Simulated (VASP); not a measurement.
# LiSb3 (Fm-3m) in VASP: a series of runs

The runs below take LiSb3 through single point, with PBE.

Everything below comes from runs of VASP 6.6.1. Logs are shortened: lines on timing, memory, paths and dates and some standing lists are left out, and cuts for length are marked.

## Step 1: The cell of the first run

Symmetry: Fm-3m, No. 225, cubic system. The conventional cell has a = 7.455 Å, b = 7.455 Å, c = 7.455 Å, α = 90.00°, β = 90.00°, γ = 90.00°. Li (site symmetry m-3m) has 14 Sb at 3.23 to 3.73 Å within 4.2 Å. Within 4.2 Å of Sb (site symmetry m-3m) lie 8 Sb at 3.23 Å and 6 Li at 3.73 Å. Sb (site symmetry -43m) has 4 Li at 3.23 Å and 10 Sb at 3.23 to 3.73 Å within 4.2 Å.

## Step 2: Single point, PBE

Contents of INCAR:

```
  PREC = Accurate
  ENCUT = 750
  EDIFF = 1E-6
  ISMEAR = -1
  SIGMA = 0.01
  LREAL = F
  LASPH = T
  NELM = 120
  ALGO = Normal
  ISIF = 2
  LWAVE = F
  LCHARG = F
  GGA = PE
  NBANDS = 17
  GGA_COMPAT = F
```

Contents of KPOINTS:

```
Automatic mesh
0
Gamma
  4 4 4
```

Contents of POSCAR:

```
LiSb3
1.0
    0.0000000000      3.7273422834      3.7273422834
    3.7273422834      0.0000000000      3.7273422834
    3.7273422834      3.7273422834      0.0000000000
Li Sb
1 3
Direct
    0.0000000000      0.0000000000      0.0000000000
    0.5000000000      0.5000000000      0.5000000000
    0.2500000000      0.2500000000      0.2500000000
    0.7500000000      0.7500000000      0.7500000000
```

Potentials or basis: VASP PAW PBE potentials, release 64 (Li_sv, Sb).

On the command line:

```
$ cat potpaw_PBE.64/Li_sv/POTCAR potpaw_PBE.64/Sb/POTCAR > POTCAR
$ mpirun -np 1 vasp_std > vasp.out
```

OUTCAR:

```text
PREC = Accurate
   ENCUT = 750
   EDIFF = 1E-6
   ISMEAR = -1
   LREAL = F
   LASPH = T
   NELM = 120
   ISIF = 2
   GGA = PE

 ion  position               nearest neighbor table
   1  0.000  0.000  0.000-
   2  0.500  0.500  0.500-   3 3.23   3 3.23   3 3.23   3 3.23   4 3.23   4 3.23   4 3.23   4 3.23

   3  0.250  0.250  0.250-   2 3.23   2 3.23   2 3.23   2 3.23   4 3.73   4 3.73   4 3.73   4 3.73
                             4 3.73   4 3.73
   4  0.750  0.750  0.750-   2 3.23   2 3.23   2 3.23   2 3.23   3 3.73   3 3.73   3 3.73   3 3.73
                             3 3.73   3 3.73

  LATTYP: Found a face centered cubic cell.
 ALAT       =     7.4546845668

  Lattice vectors:

 A1 = (   0.0000000000,   3.7273422834,   3.7273422834)
 A2 = (   3.7273422834,   0.0000000000,   3.7273422834)
 A3 = (   3.7273422834,   3.7273422834,   0.0000000000)

Analysis of symmetry for initial positions (statically):
=====================================================================
 Subroutine PRICEL returns:
 Original cell was already a primitive cell.

 Routine SETGRP: Setting up the symmetry group for a
 face centered cubic supercell.

 Subroutine GETGRP returns: Found 48 space group operations
 (whereof 48 operations were pure point group operations)
 out of a pool of 48 trial point group operations.

The static configuration has the point symmetry O_h .

Analysis of symmetry for dynamics (positions and initial velocities):
=====================================================================
 Subroutine PRICEL returns:
 Original cell was already a primitive cell.

 Routine SETGRP: Setting up the symmetry group for a
 face centered cubic supercell.

 Subroutine GETGRP returns: Found 48 space group operations
 (whereof 48 operations were pure point group operations)
 out of a pool of 48 trial point group operations.

The dynamic configuration has the point symmetry O_h .

 Subroutine INISYM returns: Found 48 space group operations
 (whereof 48 operations are pure point group operations),
 and found     1 'primitive' translations

----------------------------------------------------------------------------------------

                                     Primitive cell

  volume of cell :     103.5685

  direct lattice vectors                    reciprocal lattice vectors
     0.000000000  3.727342283  3.727342283    -0.134143838  0.134143838  0.134143838
     3.727342283  0.000000000  3.727342283     0.134143838 -0.134143838  0.134143838
     3.727342283  3.727342283  0.000000000     0.134143838  0.134143838 -0.134143838

  length of vectors
     5.271258009  5.271258009  5.271258009     0.232343943  0.232343943  0.232343943

  position of ions in fractional coordinates (direct lattice)
     0.000000000  0.000000000  0.000000000
     0.500000000  0.500000000  0.500000000
     0.250000000  0.250000000  0.250000000
     0.750000000  0.750000000  0.750000000

  ion indices of the primitive-cell ions
   primitive index   ion index
                 1           1
                 2           2
                 3           3
                 4           4

----------------------------------------------------------------------------------------

 KPOINTS: Automatic mesh

Automatic generation of k-mesh.
 Grid dimensions read from file:
 generate k-points for:    4    4    4

 Generating k-lattice:

  Cartesian coordinates                     Fractional coordinates (reciprocal lattice)
    -0.033535960  0.033535960  0.033535960     0.250000000  0.000000000  0.000000000
     0.033535960 -0.033535960  0.033535960     0.000000000  0.250000000  0.000000000
     0.033535960  0.033535960 -0.033535960     0.000000000  0.000000000  0.250000000

  Length of vectors
     0.058085986  0.058085986  0.058085986

  Shift w.r.t. Gamma in fractional coordinates (k-lattice)
     0.000000000  0.000000000  0.000000000

 Subroutine IBZKPT returns following result:
 ===========================================

 Found      8 irreducible k-points:

 Following reciprocal coordinates:
            Coordinates               Weight
  0.000000  0.000000  0.000000      1.000000
  0.250000  0.000000  0.000000      8.000000
  0.500000  0.000000  0.000000      4.000000
  0.250000  0.250000  0.000000      6.000000
  0.500000  0.250000  0.000000     24.000000
 -0.250000  0.250000  0.000000     12.000000
  0.500000  0.500000  0.000000      3.000000
 -0.250000  0.500000  0.250000      6.000000
   k-points           NKPTS =      8   k-points in BZ     NKDIM =      8   number of bands    NBANDS=     17
   number of dos      NEDOS =    301   number of ions     NIONS =      4
   total plane-waves  NPLWV = 110592
   dimension x,y,z NGX =    48 NGY =   48 NGZ =   48
   dimension x,y,z NGXF=    96 NGYF=   96 NGZF=   96
   ions per type =               1   3
   NGX,Y,Z   is equivalent  to a cutoff of  15.14, 15.14, 15.14 a.u.
   NGXF,Y,Z  is equivalent  to a cutoff of  30.28, 30.28, 30.28 a.u.
 SYSTEM =  unknown system
   PREC   = accura    normal or accurate (medium, high low for compatibility)
   ISTART =      0    job   : 0-new  1-cont  2-samecut
   ICHARG =      2    charge: 1-file 2-atom 10-const
   ISPIN  =      1    spin polarized calculation?
   LNONCOLLINEAR =      F non collinear calculations
   LSORBIT =      F    spin-orbit coupling
   LASPH  =      T    aspherical Exc in radial PAW
   ENCUT  =  750.0 eV  55.12 Ry    7.42 a.u.  11.77 11.77 11.77*2*pi/ulx,y,z
   NELM   =    120;   NELMIN=  2; NELMDL= -5     # of ELM steps
   EDIFF  = 0.1E-05   stopping-criterion for ELM
   LREAL  =      F    real-space projection
   EDIFFG = 0.1E-04   stopping-criterion for IOM
   NSW    =      0    number of steps for IOM
   IBRION =     -1    ionic relax: 0-MD 1-quasi-New 2-CG
   NFREE  =      0    steps in history (QN), initial steepest desc. (CG)
   ISIF   =      2    stress and relaxation
   ISYM   =      2    0-nonsym 1-usesym 2-fastsym
   POTIM  = 0.5000    time-step for ionic-motion
   TEBEG  =    0.0;   TEEND  =   0.0 temperature during run
   PSTRESS=    0.0 pullay stress
   NELECT =      18.0000    total number of electrons
   NUPDOWN=      -1.0000    fix difference up-down
   EMIN   =  10.00;   EMAX   =-10.00  energy-range for DOS
   EFERMI =   0.00;   METHOD = LEGACY
   ISMEAR =    -1;   SIGMA  =   0.01  broadening in eV -4-tet -1-fermi 0-gaus
   EFERMI_NEDOS =   21; number of points for ismear=-14 and -15
   IALGO  =     38    algorithm
   IMIX   =      4    mixing-type and parameters
     AMIX     =   0.40;   BMIX     =  1.00
     AMIX_MAG =   1.60;   BMIX_MAG =  1.00
  volume/ion in A,a.u.               =      25.89       174.73
  Fermi-wavevector in a.u.,A,eV,Ry     =   0.913601  1.726455 11.356322  0.834666
  Thomas-Fermi vector in A             =   2.038131
   LORBIT       =      0    0 simple, 1 ext, 2 COOP (PROOUT), +10 PAW based schemes
   GGA     = PE    functional components
   LHFCALC =     F    Hartree Fock is set to
   AEXX    =    0.0000 exact exchange contribution
   IVDW    =     0    specifies the selected vdW correction
   LEPSILON=     F    determine dielectric tensor
   LRPA    =     F    only Hartree local field effects (RPA)
 non-spin polarized calculation
  energy-cutoff  :      750.00
  volume of cell :      103.57
 maximum number of plane-waves:      4909
   NGX = 23   NGY = 23   NGZ = 23

 number of electron      17.9999997 magnetization

 Free energy of the ion-electron system (eV)
  ---------------------------------------------------
  ext. energy  EPLUGINS =         0.00000000
  ---------------------------------------------------
  free energy    TOTEN  =       -14.17879482 eV

  energy without entropy =      -14.17744956  energy(sigma->0) =      -14.17812219

 E-fermi :   6.3800     XC(G=0):  -9.4693

 val. band max:        6.3482191965   @ k =   0.5000   0.2500   0.0000
 cond. band min:       6.5859591691   @ k =   0.2500   0.0000   0.0000
 fundamental gap:      0.2377399726
 Fermi energy:         6.3799798918

 k-point     1 :       0.0000    0.0000    0.0000
  band No.  band energies     occupation
      1     -40.4880      2.00000
      2      -5.4191      2.00000
      3      -0.8140      2.00000
      4       0.4242      2.00000
      5       4.2716      2.00000
      6       4.2716      2.00000
[... 9 lines left out ...]
     16      10.7934      0.00000
     17      14.5981      0.00000

 k-point     2 :       0.2500    0.0000    0.0000
  band No.  band energies     occupation
      1     -40.4880      2.00000
      2      -4.9848      2.00000
      3      -1.5719      2.00000
      4      -0.4068      2.00000
      5       3.4874      2.00000
      6       3.4874      2.00000
[... 9 lines left out ...]
     16      12.1404      0.00000
     17      12.2462      0.00000

 k-point     3 :       0.5000    0.0000    0.0000
  band No.  band energies     occupation
      1     -40.4880      2.00000
      2      -4.1163      2.00000
      3      -2.9460      2.00000
      4      -0.8044      2.00000
      5       3.2252      2.00000
      6       3.2252      2.00000
[... 9 lines left out ...]
     16      11.9307      0.00000
     17      14.1705      0.00000

 k-point     4 :       0.2500    0.2500    0.0000
  band No.  band energies     occupation
      1     -40.4880      2.00000
      2      -4.8335      2.00000
      3      -1.4248      2.00000
      4      -0.9236      2.00000
      5       2.5381      2.00000
      6       2.5381      2.00000
[... 9 lines left out ...]
     16      12.6317      0.00000
     17      12.6432      0.00000

 k-point     5 :       0.5000    0.2500    0.0000
  band No.  band energies     occupation
      1     -40.4879      2.00000
      2      -3.9216      2.00000
      3      -2.5522      2.00000
      4      -1.7137      2.00000
      5       2.3445      2.00000
      6       2.5129      2.00000
[... 9 lines left out ...]
     16      12.6356      0.00000
     17      13.3930      0.00000

 k-point     6 :      -0.2500    0.2500    0.0000
  band No.  band energies     occupation
      1     -40.4879      2.00000
      2      -4.2987      2.00000
      3      -2.1926      2.00000
      4      -1.5078      2.00000
      5       2.8261      2.00000
      6       3.0323      2.00000
[... 9 lines left out ...]
     16      12.7508      0.00000
     17      13.2750      0.00000

 k-point     7 :       0.5000    0.5000    0.0000
  band No.  band energies     occupation
      1     -40.4879      2.00000
      2      -3.2384      2.00000
      3      -3.1067      2.00000
      4      -1.8662      2.00000
      5       1.8785      2.00000
      6       1.8785      2.00000
[... 9 lines left out ...]
     16      12.6607      0.00000
     17      13.0841      0.00000

 k-point     8 :      -0.2500    0.5000    0.2500
  band No.  band energies     occupation
      1     -40.4879      2.00000
      2      -3.0957      2.00000
      3      -2.7025      2.00000
      4      -2.7025      2.00000
      5       1.5682      2.00000
      6       3.9831      2.00000
[... 9 lines left out ...]
     16      12.2344      0.00000
     17      12.3608      0.00000

------------------------ aborting loop because EDIFF is reached ----------------------------------------

  FORCE on cell =-STRESS in cart. coord.  units (eV):
  Direction    XX          YY          ZZ          XY          YZ          ZX
  --------------------------------------------------------------------------------------
  -------------------------------------------------------------------------------------
  Total       -0.3140256     -0.3140256     -0.3140256      0.0000000     -0.0000000      0.0000000
  in kB       -4.8578921     -4.8578921     -4.8578921      0.0000000     -0.0000000      0.0000000
  external PRESSURE =      -4.8578921 kB  Pullay stress =       0.0000000 kB

 VOLUME and BASIS-vectors are now :
 -----------------------------------------------------------------------------
  energy-cutoff  :      750.00
  volume of cell :      103.57
      direct lattice vectors                 reciprocal lattice vectors
     0.000000000  3.727342283  3.727342283    -0.134143838  0.134143838  0.134143838
     3.727342283  0.000000000  3.727342283     0.134143838 -0.134143838  0.134143838
     3.727342283  3.727342283  0.000000000     0.134143838  0.134143838 -0.134143838

 POSITION                                       TOTAL-FORCE (eV/Angst)
 -----------------------------------------------------------------------------------
      0.00000      0.00000      0.00000        -0.000000     -0.000000     -0.000000
      3.72734      3.72734      3.72734        -0.000000     -0.000000     -0.000000
      1.86367      1.86367      1.86367        -0.000000     -0.000000      0.000000
      5.59101      5.59101      5.59101         0.000000      0.000000     -0.000000
 -----------------------------------------------------------------------------------
    total drift:                               -0.000000     -0.000000     -0.000000

  FREE ENERGIE OF THE ION-ELECTRON SYSTEM (eV)
  ---------------------------------------------------
  free  energy   TOTEN  =       -14.1787948151 eV

  energy  without entropy=      -14.1774495573  energy(sigma->0) =      -14.17812219
```

Wall time 21 s (1 thread of Intel Xeon (Emerald Rapids), shared host); peak memory 0.32 GiB.

Results:

```
Free energy            : -14.1788 eV
Pressure               : -0.5 GPa
Band gap on the k mesh : zero (bands 9 and 10 overlap by 3.51 eV)
```

Levels at points of the mesh, in eV from the Fermi level:
```tsv
k point	band 5	band 6	band 7	band 8	band 9	band 10	band 11	band 12	band 13	band 14
(0.00, 0.00, 0.00)	-2.11	-2.11	-2.11	-1.99	-1.99	-1.99	0.86	0.86	0.86	4.05
(0.50, 0.00, 0.00)	-3.15	-3.15	-2.19	-1.64	-1.64	0.82	2.55	2.55	2.84	4.53
(0.50, 0.50, 0.00)	-4.50	-4.50	-2.48	1.07	1.52	1.52	2.50	2.82	2.82	4.44
```

Caveat: the k points lie up to 0.36 Å⁻¹ apart, too coarse for converged energies and pressures of a metal; spin-orbit coupling is left out, which moves the levels of the heavy elements.

## Step 3: Single point, PBE

This run uses another cell than the first one, of 25.64 Å³/atom.

Contents of INCAR:

```
PREC = Accurate
ENCUT = 750
EDIFF = 1E-6
ISMEAR = -1
SIGMA = 0.01
LREAL = F
LASPH = T
NELM = 120
ALGO = Normal
ISIF = 2
LWAVE = F
LCHARG = T
GGA = PE
LELF = T
LVHAR = T
NBANDS = 17
GGA_COMPAT = F
```

KPOINTS is that of step 2.

Contents of POSCAR:

```
LiSb3
1.0
    0.0000000000      3.7150000000      3.7150000000
    3.7150000000      0.0000000000      3.7150000000
    3.7150000000      3.7150000000      0.0000000000
Li Sb
1 3
Direct
    0.0000000000      0.0000000000      0.0000000000
    0.5000000000      0.5000000000      0.5000000000
    0.2500000000      0.2500000000      0.2500000000
    0.7500000000      0.7500000000      0.7500000000
```

Potentials or basis: VASP PAW PBE potentials, release 64 (Li_sv, Sb).

On the command line:

```
$ cat potpaw_PBE.64/Li_sv/POTCAR potpaw_PBE.64/Sb/POTCAR > POTCAR
$ mpirun -np 1 vasp_std > vasp.out
```

OUTCAR:

```text
PREC = Accurate
   ENCUT = 750
   EDIFF = 1E-6
   ISMEAR = -1
   LREAL = F
   LASPH = T
   NELM = 120
   ISIF = 2
   GGA = PE

 ion  position               nearest neighbor table
   1  0.000  0.000  0.000-
   2  0.500  0.500  0.500-   3 3.22   3 3.22   3 3.22   3 3.22   4 3.22   4 3.22   4 3.22   4 3.22

   3  0.250  0.250  0.250-   2 3.22   2 3.22   2 3.22   2 3.22   4 3.71   4 3.71   4 3.71   4 3.71
                             4 3.71   4 3.71
[... 344 lines left out ...]
  --------------------------------------------------------------------------------------
  -------------------------------------------------------------------------------------
  Total       -0.0089182     -0.0089182     -0.0089182      0.0000000     -0.0000000      0.0000000
  in kB       -0.1393411     -0.1393411     -0.1393411      0.0000000     -0.0000000      0.0000000
  external PRESSURE =      -0.1393411 kB  Pullay stress =       0.0000000 kB

 VOLUME and BASIS-vectors are now :
 -----------------------------------------------------------------------------
  energy-cutoff  :      750.00
  volume of cell :      102.54
      direct lattice vectors                 reciprocal lattice vectors
     0.000000000  3.715000000  3.715000000    -0.134589502  0.134589502  0.134589502
     3.715000000  0.000000000  3.715000000     0.134589502 -0.134589502  0.134589502
     3.715000000  3.715000000  0.000000000     0.134589502  0.134589502 -0.134589502

 POSITION                                       TOTAL-FORCE (eV/Angst)
 -----------------------------------------------------------------------------------
      0.00000      0.00000      0.00000        -0.000000      0.000000     -0.000000
      3.71500      3.71500      3.71500        -0.000000      0.000000     -0.000000
      1.85750      1.85750      1.85750         0.000000      0.000000      0.000000
      5.57250      5.57250      5.57250        -0.000000     -0.000000     -0.000000
 -----------------------------------------------------------------------------------
    total drift:                               -0.000000     -0.000000     -0.000000

  FREE ENERGIE OF THE ION-ELECTRON SYSTEM (eV)
  ---------------------------------------------------
  free  energy   TOTEN  =       -14.1802976628 eV

  energy  without entropy=      -14.1789346026  energy(sigma->0) =      -14.17961613
```

OSZICAR:

```text
N       E                     dE             d eps       ncg     rms          rms(c)
DAV:   1     0.784290686690E+02    0.78429E+02   -0.71442E+03   272   0.115E+03
DAV:   2    -0.809538720717E+01   -0.86524E+02   -0.82424E+02   354   0.167E+02
DAV:   3    -0.138422074209E+02   -0.57468E+01   -0.55788E+01   339   0.423E+01
DAV:   4    -0.142133076108E+02   -0.37110E+00   -0.37005E+00   412   0.938E+00
DAV:   5    -0.142159799544E+02   -0.26723E-02   -0.26723E-02   346   0.911E-01    0.320E+00
DAV:   6    -0.141860735162E+02    0.29906E-01   -0.32732E-02   282   0.933E-01    0.184E+00
DAV:   7    -0.141806802455E+02    0.53933E-02   -0.20868E-02   333   0.669E-01    0.342E-01
DAV:   8    -0.141802731248E+02    0.40712E-03   -0.12903E-03   368   0.222E-01    0.107E-01
DAV:   9    -0.141803044904E+02   -0.31366E-04   -0.24898E-04   387   0.863E-02    0.478E-02
DAV:  10    -0.141802983817E+02    0.61087E-05   -0.15863E-05   357   0.209E-02    0.967E-03
DAV:  11    -0.141802976628E+02    0.71887E-06   -0.25406E-06   321   0.959E-03
   1 F= -.14180298E+02 E0= -.14179616E+02  d E =-.136306E-02
```

stdout:

```text
POSCAR found type information on POSCAR LiSb
 POSCAR found :  2 types and       4 ions
 scaLAPACK will be used
 LDA part: xc-table for (Slater+PW92), standard interpolation
 POSCAR, INCAR and KPOINTS ok, starting setup
 FFT: planning ... GRIDC
 FFT: planning ... GRID_SOFT
 FFT: planning ... GRID
 WAVECAR not read
 entering main loop
```

It took 19 s on 1 thread of Intel Xeon 8481C, shared host; peak memory 0.32 GiB.

Results:

| Quantity | Value |
| --- | --- |
| Free energy | -14.1803 eV |
| Pressure | 0.0 GPa |
| Band gap on the k mesh | zero (bands 9 and 10 overlap by 3.55 eV) |

Caveat: the k points lie up to 0.37 Å⁻¹ apart, too coarse for converged energies and pressures of a metal; spin-orbit coupling is left out, which moves the levels of the heavy elements.

The gap in the log of VASP goes by the Fermi energy; the results here count the filled bands.